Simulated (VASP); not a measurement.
# NbPb3 (Pm-3m) in VASP: relaxation of volume and atoms at fixed shape with PBEsol

Aim: the relaxation of volume and atoms at fixed shape of NbPb3 with PBEsol.

Program: VASP 6.6.1. These are calculated values, not measurements. Logs are shortened: lines on timing, memory, paths and dates and some standing lists are left out, and cuts for length are marked.

**1. The cell of the first run**

The structure is cubic, space group Pm-3m (No. 221). Conventional cell: a = 4.760 Å, b = 4.760 Å, c = 4.760 Å, α = 90.00°, β = 90.00°, γ = 90.00°. Within 4.4 Å of Nb (site symmetry m-3m) lie 12 Pb at 3.37 Å. Pb (site symmetry 4/mmm) has 4 Nb at 3.37 Å and 8 Pb at 3.37 Å within 4.4 Å.

**2. Relaxation of volume and atoms at fixed shape, PBEsol**

Input file INCAR:

```
PREC = Accurate ; ENCUT = 500
EDIFF = 1E-7 ; ISMEAR = 0
SIGMA = 0.05 ; LREAL = False
LASPH = True ; NELM = 120
ALGO = Normal ; ISIF = 8
LWAVE = False ; LCHARG = False
GGA = PS ; IBRION = 2
NSW = 80 ; EDIFFG = -0.02
GGA_COMPAT = False ; NELMIN = 4
```

Input file KPOINTS:

```
Automatic mesh
0
Gamma
  4 4 4
```

Input file POSCAR:

```
NbPb3
1.0
    4.7600000000      0.0000000000      0.0000000000
    0.0000000000      4.7600000000      0.0000000000
    0.0000000000      0.0000000000      4.7600000000
Nb Pb
1 3
Direct
    0.0000000000      0.0000000000      0.0000000000
    0.0000000000      0.5000000000      0.5000000000
    0.5000000000      0.0000000000      0.5000000000
    0.5000000000      0.5000000000      0.0000000000
```

Potentials or basis: VASP PAW PBE potentials, release 64 (Nb_sv, Pb_d).

Started as:

```sh
$ cat potpaw_PBE.64/Nb_sv/POTCAR potpaw_PBE.64/Pb_d/POTCAR > POTCAR
$ mpirun -np 1 vasp_std > vasp.out
```

OUTCAR:

```text
PREC = Accurate
   ENCUT = 500
   EDIFF = 1E-7
   ISMEAR = 0
   LREAL = False
   LASPH = True
   NELM = 120
   ISIF = 8
   GGA = PS
   IBRION = 2
   NSW = 80
   EDIFFG = -0.02
   NELMIN = 4

 ion  position               nearest neighbor table
   1  0.000  0.000  0.000-   2 3.37   3 3.37   4 3.37   2 3.37   3 3.37   2 3.37   4 3.37   2 3.37
                             3 3.37   4 3.37   3 3.37   4 3.37
   2  0.000  0.500  0.500-   1 3.37   3 3.37   4 3.37   1 3.37   4 3.37   1 3.37   3 3.37   1 3.37
                             3 3.37   4 3.37   4 3.37   3 3.37
   3  0.500  0.000  0.500-   1 3.37   2 3.37   4 3.37   1 3.37   4 3.37   2 3.37   4 3.37   4 3.37
                             1 3.37   2 3.37   1 3.37   2 3.37
   4  0.500  0.500  0.000-   1 3.37   2 3.37   3 3.37   2 3.37   3 3.37   1 3.37   3 3.37   3 3.37
                             1 3.37   2 3.37   2 3.37   1 3.37

  LATTYP: Found a simple cubic cell.
 ALAT       =     4.7600000000

  Lattice vectors:

 A1 = (   4.7600000000,   0.0000000000,   0.0000000000)
 A2 = (   0.0000000000,   4.7600000000,   0.0000000000)
 A3 = (   0.0000000000,   0.0000000000,   4.7600000000)

Analysis of symmetry for initial positions (statically):
=====================================================================
 Subroutine PRICEL returns:
 Original cell was already a primitive cell.

 Routine SETGRP: Setting up the symmetry group for a
 simple cubic supercell.

 Subroutine GETGRP returns: Found 48 space group operations
 (whereof 48 operations were pure point group operations)
 out of a pool of 48 trial point group operations.

The static configuration has the point symmetry O_h .

Analysis of symmetry for dynamics (positions and initial velocities):
=====================================================================
 Subroutine PRICEL returns:
 Original cell was already a primitive cell.

 Routine SETGRP: Setting up the symmetry group for a
 simple cubic supercell.

 Subroutine GETGRP returns: Found 48 space group operations
 (whereof 48 operations were pure point group operations)
 out of a pool of 48 trial point group operations.

The dynamic configuration has the point symmetry O_h .

 Subroutine INISYM returns: Found 48 space group operations
 (whereof 48 operations are pure point group operations),
 and found     1 'primitive' translations

----------------------------------------------------------------------------------------

                                     Primitive cell

  volume of cell :     107.8502

  direct lattice vectors                    reciprocal lattice vectors
     4.760000000  0.000000000  0.000000000     0.210084034  0.000000000  0.000000000
     0.000000000  4.760000000  0.000000000     0.000000000  0.210084034  0.000000000
     0.000000000  0.000000000  4.760000000     0.000000000  0.000000000  0.210084034

  length of vectors
     4.760000000  4.760000000  4.760000000     0.210084034  0.210084034  0.210084034

  position of ions in fractional coordinates (direct lattice)
     0.000000000  0.000000000  0.000000000
     0.000000000  0.500000000  0.500000000
     0.500000000  0.000000000  0.500000000
     0.500000000  0.500000000  0.000000000

  ion indices of the primitive-cell ions
   primitive index   ion index
                 1           1
                 2           2
                 3           3
                 4           4

----------------------------------------------------------------------------------------

 KPOINTS: Automatic mesh

Automatic generation of k-mesh.
 Grid dimensions read from file:
 generate k-points for:    4    4    4

 Generating k-lattice:

  Cartesian coordinates                     Fractional coordinates (reciprocal lattice)
     0.052521008  0.000000000  0.000000000     0.250000000  0.000000000  0.000000000
     0.000000000  0.052521008  0.000000000     0.000000000  0.250000000  0.000000000
     0.000000000  0.000000000  0.052521008     0.000000000  0.000000000  0.250000000

  Length of vectors
     0.052521008  0.052521008  0.052521008

  Shift w.r.t. Gamma in fractional coordinates (k-lattice)
     0.000000000  0.000000000  0.000000000

 Subroutine IBZKPT returns following result:
 ===========================================

 Found     10 irreducible k-points:

 Following reciprocal coordinates:
            Coordinates               Weight
  0.000000  0.000000  0.000000      1.000000
  0.250000  0.000000  0.000000      6.000000
  0.500000  0.000000  0.000000      3.000000
  0.250000  0.250000  0.000000     12.000000
  0.500000  0.250000  0.000000     12.000000
  0.500000  0.500000  0.000000      3.000000
  0.250000  0.250000  0.250000      8.000000
  0.500000  0.250000  0.250000     12.000000
  0.500000  0.500000  0.250000      6.000000
  0.500000  0.500000  0.500000      1.000000
   k-points           NKPTS =     10   k-points in BZ     NKDIM =     10   number of bands    NBANDS=     33
   number of dos      NEDOS =    301   number of ions     NIONS =      4
   total plane-waves  NPLWV =  46656
   dimension x,y,z NGX =    36 NGY =   36 NGZ =   36
   dimension x,y,z NGXF=    72 NGYF=   72 NGZF=   72
   ions per type =               1   3
   NGX,Y,Z   is equivalent  to a cutoff of  12.57, 12.57, 12.57 a.u.
   NGXF,Y,Z  is equivalent  to a cutoff of  25.15, 25.15, 25.15 a.u.
 SYSTEM =  unknown system
   PREC   = accura    normal or accurate (medium, high low for compatibility)
   ISTART =      0    job   : 0-new  1-cont  2-samecut
   ICHARG =      2    charge: 1-file 2-atom 10-const
   ISPIN  =      1    spin polarized calculation?
   LNONCOLLINEAR =      F non collinear calculations
   LSORBIT =      F    spin-orbit coupling
   LASPH  =      T    aspherical Exc in radial PAW
   ENCUT  =  500.0 eV  36.75 Ry    6.06 a.u.   8.68  8.68  8.68*2*pi/ulx,y,z
   NELM   =    120;   NELMIN=  4; NELMDL= -5     # of ELM steps
   EDIFF  = 0.1E-06   stopping-criterion for ELM
   LREAL  =      F    real-space projection
   EDIFFG = -.2E-01   stopping-criterion for IOM
   NSW    =     80    number of steps for IOM
   IBRION =      2    ionic relax: 0-MD 1-quasi-New 2-CG
   NFREE  =      1    steps in history (QN), initial steepest desc. (CG)
   ISIF   =      8    stress and relaxation
   ISYM   =      2    0-nonsym 1-usesym 2-fastsym
   POTIM  = 0.5000    time-step for ionic-motion
   TEBEG  =    0.0;   TEEND  =   0.0 temperature during run
   PSTRESS=    0.0 pullay stress
   NELECT =      55.0000    total number of electrons
   NUPDOWN=      -1.0000    fix difference up-down
   EMIN   =  10.00;   EMAX   =-10.00  energy-range for DOS
   EFERMI =   0.00;   METHOD = LEGACY
   ISMEAR =     0;   SIGMA  =   0.05  broadening in eV -4-tet -1-fermi 0-gaus
   EFERMI_NEDOS =   21; number of points for ismear=-14 and -15
   IALGO  =     38    algorithm
   IMIX   =      4    mixing-type and parameters
     AMIX     =   0.40;   BMIX     =  1.00
     AMIX_MAG =   1.60;   BMIX_MAG =  1.00
  volume/ion in A,a.u.               =      26.96       181.95
  Fermi-wavevector in a.u.,A,eV,Ry     =   1.307943  2.471654 23.275685  1.710715
  Thomas-Fermi vector in A             =   2.438643
   LORBIT       =      0    0 simple, 1 ext, 2 COOP (PROOUT), +10 PAW based schemes
   GGA     = PS    functional components
   LHFCALC =     F    Hartree Fock is set to
   AEXX    =    0.0000 exact exchange contribution
   IVDW    =     0    specifies the selected vdW correction
   LEPSILON=     F    determine dielectric tensor
   LRPA    =     F    only Hartree local field effects (RPA)
 conjugate gradient relaxation of ions
 non-spin polarized calculation
 Gauss-broadening in eV      SIGMA  =   0.05
  energy-cutoff  :      500.00
  volume of cell :      107.85
 maximum number of plane-waves:      2800
 NGX is ok and might be reduce to    36

--------------------------------------- Ionic step        1  -------------------------------------------

 number of electron      55.0000004 magnetization

 Free energy of the ion-electron system (eV)
  ---------------------------------------------------
  ext. energy  EPLUGINS =         0.00000000
  ---------------------------------------------------
  free energy    TOTEN  =       -20.21059197 eV

  energy without entropy =      -20.19539179  energy(sigma->0) =      -20.20299188

------------------------ aborting loop because EDIFF is reached ----------------------------------------

  FORCE on cell =-STRESS in cart. coord.  units (eV):
  Direction    XX          YY          ZZ          XY          YZ          ZX
  --------------------------------------------------------------------------------------
  -------------------------------------------------------------------------------------
  Total       -2.6998125     -2.6998125     -2.6998125      0.0000000     -0.0000000      0.0000000
  in kB      -40.1072911    -40.1072911    -40.1072911      0.0000000     -0.0000000      0.0000000
  external PRESSURE =     -40.1072911 kB  Pullay stress =       0.0000000 kB
[... 61 lines left out ...]
  energy  without entropy=      -20.2923476614  energy(sigma->0) =      -20.29938265

--------------------------------------- Ionic step        3  -------------------------------------------

 number of electron      54.9999992 magnetization

 Free energy of the ion-electron system (eV)
  ---------------------------------------------------
  ext. energy  EPLUGINS =         0.00000000
  ---------------------------------------------------
  free energy    TOTEN  =       -20.31883037 eV

  energy without entropy =      -20.30519846  energy(sigma->0) =      -20.31201442

 E-fermi :   9.0934     XC(G=0): -11.2188

 val. band max:        9.0899043840   @ k =   0.5000   0.2500   0.0000
 cond. band min:       9.1536752363   @ k =   0.5000   0.2500   0.0000
 fundamental gap:      0.0637708523
 Fermi energy:         9.0934493707

 k-point     1 :       0.0000    0.0000    0.0000
  band No.  band energies     occupation
      1     -46.3393      2.00000
      2     -22.4154      2.00000
      3     -22.4154      2.00000
      4     -22.4154      2.00000
      5      -8.2361      2.00000
      6      -8.2184      2.00000
[... 380 lines left out ...]
  FREE ENERGIE OF THE ION-ELECTRON SYSTEM (eV)
  ---------------------------------------------------
  free  energy   TOTEN  =       -20.3188303737 eV

  energy  without entropy=      -20.3051984615  energy(sigma->0) =      -20.31201442

 reached required accuracy - stopping structural energy minimisation
```

It took 4.2 min on 1 thread of Intel Xeon 8481C, shared host; peak memory 0.22 GiB.

Results:

```yaml
Free_energy: -20.3188 eV
Relaxed_volume: 25.00 Å³/atom
Relaxed_cell: a = 4.642 Å, b = 4.642 Å, c = 4.642 Å, α = 90.00°, β = 90.00°, γ = 90.00°
Space_group_after_relaxing_to_0.1_Å: Pm-3m (No. 221)
Energy_gained_by_relaxing: 27.1 meV/atom
Ionic_steps: 3
Pressure_after_relaxing: 0.0 GPa
Band_gap_on_the_k_mesh: zero (an odd number of electrons rules out a gap without spin polarisation)
```

Step by step:
```tsv
step	energy change (eV)	largest force (eV/Å)	pressure (GPa)	volume (Å³)
1	0.0000	0.0000	-4.01	107.85
2	-0.0958	0.0000	1.76	97.65
3	-0.1082	0.0000	-0.02	100.00
```

Final structure:
```
CELL_PARAMETERS angstrom
4.64162 0.00000 0.00000
0.00000 4.64162 0.00000
0.00000 0.00000 4.64162
ATOMIC_POSITIONS crystal
Nb 0.00000 0.00000 0.00000
Pb 0.00000 0.50000 0.50000
Pb 0.50000 0.00000 0.50000
Pb 0.50000 0.50000 0.00000
```

Levels at points of the mesh, in eV from the Fermi level:
```tsv
k point	band 25	band 26	band 27	band 28	band 29	band 30	band 31	band 32
(0.00, 0.00, 0.00)	-3.18	-0.05	-0.05	-0.05	0.29	0.29	1.19	2.45
(0.50, 0.00, 0.00)	-2.23	-0.94	-0.06	-0.02	-0.02	0.56	1.02	1.56
(0.50, 0.50, 0.00)	-1.87	-1.08	0.10	0.17	0.48	0.49	0.49	0.90
(0.50, 0.50, 0.50)	-3.89	-3.89	0.29	0.41	0.41	0.96	0.96	0.96
```

Caveat: the PAW data sets were made with another functional, which shifts forces and pressure a little; spin-orbit coupling is left out, which moves the levels of the heavy elements.

The gap in the log of VASP goes by the Fermi energy; the results here count the filled bands.